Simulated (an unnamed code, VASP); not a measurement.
Two plane-wave programs on NbRu3

The input INCAR:

```
ALGO     = Normal         # electronic algorithm
EDIFF    = 1E-8           # SCF threshold, eV
ENCUT    = 420            # plane-wave cutoff, eV
GGA_COMPAT= F            
ISIF     = 2              # what is computed and relaxed
ISMEAR   = -1             # smearing method
LASPH    = T              # aspherical terms in the spheres
LCHARG   = F              # write CHGCAR
LEFG     = T            
LREAL    = F              # projectors in reciprocal space
LWAVE    = F              # write WAVECAR
NBANDS   = 38             # bands
NELM     = 120            # most SCF steps
PREC     = Accurate       # precision mode
SIGMA    = 0.05           # smearing width, eV
```

The input KPOINTS:

```
k-points
0
Gamma
  9 9 9
```

File POSCAR:

```
NbRu3
1.0
    3.8800000000      0.0000000000      0.0000000000
    0.0000000000      3.8800000000      0.0000000000
    0.0000000000      0.0000000000      3.9576000000
Nb Ru
1 3
Direct
    0.0000000000      0.0000000000      0.0000000000
    0.0000000000      0.5000000000      0.5000000000
    0.5000000000      0.0000000000      0.5000000000
    0.5000000000      0.5000000000      0.0000000000
```

Input for the unnamed code:

```yaml
crystal:
  lattice:
    - [3.88, 0.0, 0.0]
    - [0.0, 3.88, 0.0]
    - [0.0, 0.0, 3.9576]
  atoms:
    - { symbol: Nb, position: [0.0, 0.0, 0.0] }
    - { symbol: Ru, position: [0.0, 0.5, 0.5] }
    - { symbol: Ru, position: [0.5, 0.0, 0.5] }
    - { symbol: Ru, position: [0.5, 0.5, 0.0] }
kpoints:
  mp_grid: { grid: [9, 9, 9] }
scf:
  occupations: { method: fermi_dirac, width: 0.05 }
hamiltonian:
  xc: lda
  pseudopotentials: { kind: paw }
output:
  forces: true
  stress: true
  eigenvalues: true
  efg: { contact_densities: true }
```

Change from the starting cell: zz strain of +2 %, PAW files.

Alike in both runs: task electric field gradients; functional LDA; k mesh 9 × 9 × 9; occupations fermi-dirac, width 0.05 eV; no spin polarisation.

|  | VASP | unnamed code |
| --- | --- | --- |
| version | VASP 6.6.1 | unnamed code |
| potentials or method | VASP PAW LDA potentials, release 64 (Nb_sv, Ru_sv) | PAW with the unnamed code's default frozen-core files, scalar-relativistic |
| plane-wave cutoff (eV) | 420 | 420 |
| valence electrons in the cell | 61 | 61 |

```csv
,VASP,unnamed code,unnamed code less VASP
size of Vzz on the site where it differs most (V/Å²),16.9,9.2,-7.76
```

LDA's correlation is that of Perdew and Zunger in VASP and of Perdew and Wang (1992) in the unnamed code.

Cost of the runs:

- unnamed code: 10 s of wall time on 1 thread of an Arm Neoverse V1, started by `dft run input.yaml --threads 1 --pin off --max-ram 4096MiB --backend cpu --events-out ev --progress --plain --runs-dir out`.

Each time is that of a single run on a host shared with other jobs, which can slow it. A run may also have computed things that aren't shown. The unnamed code was a development build.
